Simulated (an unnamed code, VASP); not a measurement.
# PbO: VASP beside the unnamed code

File INCAR:

```
SYSTEM = PbO
  ALGO = Normal
  DIPOL = 0.5 0.5 0.500
  EDIFF = 1E-7
  ENCUT = 520
  GGA = PE
  IDIPOL = 3
  ISIF = 2
  ISMEAR = 0
  IVDW = 12
  LASPH = .TRUE.
  LCHARG = .FALSE.
  LDIPOL = .TRUE.
  LREAL = .FALSE.
  LWAVE = .FALSE.
  NBANDS = 28
  NELM = 100
  PREC = Accurate
  SIGMA = 0.02
```

File KPOINTS:

```
k-points
0
G
  6 6 1
  0 0 0
```

POSCAR

```
PbO
1.0
    4.2260000000      0.0000000000      0.0000000000
    0.0000000000      4.2260000000      0.0000000000
    0.0000000000      0.0000000000     30.7493267952
Pb O
2 2
Direct
    0.5000000000      0.0000000000      0.4580316015
    0.0000000000      0.5000000000      0.5419683985
    0.0000000000      0.0000000000      0.5000000000
    0.5000000000      0.5000000000      0.5000000000
```

Input for the unnamed code:

```yaml
crystal:
  lattice:
    - [4.226, 0.0, 0.0]
    - [0.0, 4.226, 0.0]
    - [0.0, 0.0, 30.7493267952]
  atoms:
    - { symbol: Pb, position: [0.5, 0.0, 0.4580316015] }
    - { symbol: O, position: [0.0, 0.0, 0.5] }
    - { symbol: O, position: [0.5, 0.5, 0.5] }
    - { symbol: Pb, position: [0.0, 0.5, 0.5419683985] }
  periodic: [true, true, false]
basis:
  ecutwfc: 420
kpoints:
  mp_grid: { grid: [6, 6, 1] }
hamiltonian:
  xc: pbe
  dispersion: d3bj
scf:
  occupations: { method: gaussian, width: 0.02 }
output:
  forces: true
  stress: true
  eigenvalues: true
```

Alike in both runs: task single point; functional PBE; dispersion D3(BJ); k mesh 6 × 6 × 1; occupations gaussian, width 0.02 eV; no spin polarisation.

```csv
,VASP,unnamed code
version,VASP 6.6.1,unnamed code
potentials or method,"VASP PAW PBE potentials, release 64 (Pb_d, O)","scalar-relativistic, plane waves, PAW"
plane-wave cutoff (eV),520,420
valence electrons in the cell,40,40
```

|  | VASP | unnamed code | unnamed code less VASP |
| --- | --- | --- | --- |
| gap on the k mesh at the Fermi level (eV) | 2.25 | 2.25 | +0.008 |
| least direct gap on the mesh (eV) | 2.26 | 2.27 | +0.007 |
| rms of the force components (eV/Å) | 0.684 | 0.693 | +0.0084 |

Neither program's run includes spin-orbit coupling.

Run times:

- unnamed code: 6.7 s of wall time on 1 thread of an Intel Xeon Platinum 8375C (Ice Lake), started by `dft run input.yaml --threads 1 --pin off --max-ram 3072MiB --backend cpu --events-out ev --progress --plain --runs-dir out`.

Each time is that of a single run on a shared host, so it is rough. A time includes anything else that the run computed. The unnamed code was a development build. These times show the scale of the cost.
